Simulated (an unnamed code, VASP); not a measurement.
**Two plane-wave programs on CrTeS**

File POSCAR:

```
CrTeS
1.0
    3.3224311609      0.0000000000      0.0000000000
   -1.6612155804      2.8773097877      0.0000000000
    0.0000000000      0.0000000000     30.0820667296
Cr S Te
1 1 1
Direct
    0.0000000000      0.0000000000      0.3062763531
    0.3333333333      0.6666666667      0.3468051693
    0.6666666667      0.3333333333      0.2444631923
```

File INCAR.step1:

```
SYSTEM = CrTeS
PREC = Accurate ; ENCUT = 440
ISMEAR = -1 ; SIGMA = 0.02
LREAL = .FALSE. ; LASPH = .TRUE.
NELM = 120 ; LDIPOL = .TRUE.
IDIPOL = 3 ; DIPOL = 0.5 0.5 0.299
NBANDS = 19 ; GGA = PE
ALGO = Normal ; EDIFF = 1E-5
LWAVE = .TRUE. ; LCHARG = .FALSE.
GGA_COMPAT = .FALSE. ; NELMDL = -8
```

INCAR.step2

```
SYSTEM = CrTeS
PREC = Accurate ; ENCUT = 440
EDIFF = 1E-6 ; ISMEAR = -1
SIGMA = 0.02 ; LREAL = .FALSE.
LASPH = .TRUE. ; NELM = 120
ALGO = Normal ; ISIF = 2
LWAVE = .FALSE. ; LCHARG = .TRUE.
LDIPOL = .TRUE. ; IDIPOL = 3
DIPOL = 0.5 0.5 0.299 ; METAGGA = R2SCAN
LMIXTAU = .TRUE. ; IVDW = 12
VDW_S6 = 1.0 ; VDW_S8 = 0.78981345
VDW_A1 = 0.49484001 ; VDW_A2 = 5.73083694
LELF = .TRUE. ; LVHAR = .TRUE.
LVACPOTAV = .TRUE. ; NBANDS = 19
ISTART = 1 ; GGA_COMPAT = .FALSE.
```

The input KPOINTS:

```
Automatic mesh
0
G
  6 6 1
  0 0 0
```

Input for the unnamed code:

```yaml
crystal:
  lattice:
    - [3.3224311609, 0.0, 0.0]
    - [-1.6612155804, 2.8773097877, 0.0]
    - [0.0, 0.0, 30.0820667296]
  atoms:
    - { symbol: Cr, position: [0.0, 0.0, 0.3062763531] }
    - { symbol: S, position: [0.3333333333, 0.6666666667, 0.3468051693] }
    - { symbol: Te, position: [0.6666666667, 0.3333333333, 0.2444631923] }
  periodic: [true, true, false]
kpoints:
  mp_grid: { grid: [6, 6, 1] }
hamiltonian:
  xc: r2scan
  dispersion: d3bj
scf:
  occupations: { method: fermi_dirac, width: 0.02 }
  n_extra_bands: 4
output:
  forces: true
  stress: true
  eigenvalues: true
```

Alike in both runs: task single point; functional r2SCAN; dispersion D3(BJ); k mesh 6 × 6 × 1; occupations fermi-dirac, width 0.02 eV; no spin polarisation.

```csv
,VASP,unnamed code
version,VASP 6.6.1,unnamed code
potentials or method,"VASP PAW PBE potentials, release 64 (Cr_pv, S, Te)",plane waves
plane-wave cutoff (eV),440,500
valence electrons in the cell,24,36
```

The unnamed code gave:

| Property | Result |
| --- | --- |
| rms of the force components (eV/Å) | 0.055 |

Q: Which values does VASP return?

A: rms of the force components (eV/Å): 0.054.

VASP's potentials were made for PBE, not for r2SCAN. Atom by atom the forces differ by 0.006 eV/Å (rms over components). VASP's potentials hold 24 valence electrons a cell and the unnamed code's 36, so a difference there can come from the potentials and not from the codes. The unnamed code's warnings: dispersion damping borrowed.

The k mesh is coarse, so the values compare programs but aren't converged. Neither program's run includes spin-orbit coupling.

How long it took:

|  | unnamed code | VASP |
| --- | --- | --- |
| wall time | 8.3 s | not given |
| run on | 4 threads | 1 core |
| processor | Arm Neoverse N1 | Intel Xeon 8259CL |
| launch command | `dft run input.yaml --threads 4 --pin off --max-ram 4608MiB --backend cpu --events-out ev --progress --plain --runs-dir out` | `mpirun -np 1 vasp_std > vasp.out` |

Each time is that of a single run on a shared host, so it is rough. A time includes anything else that the run computed. The unnamed code was a development build. These times show the scale of the cost.
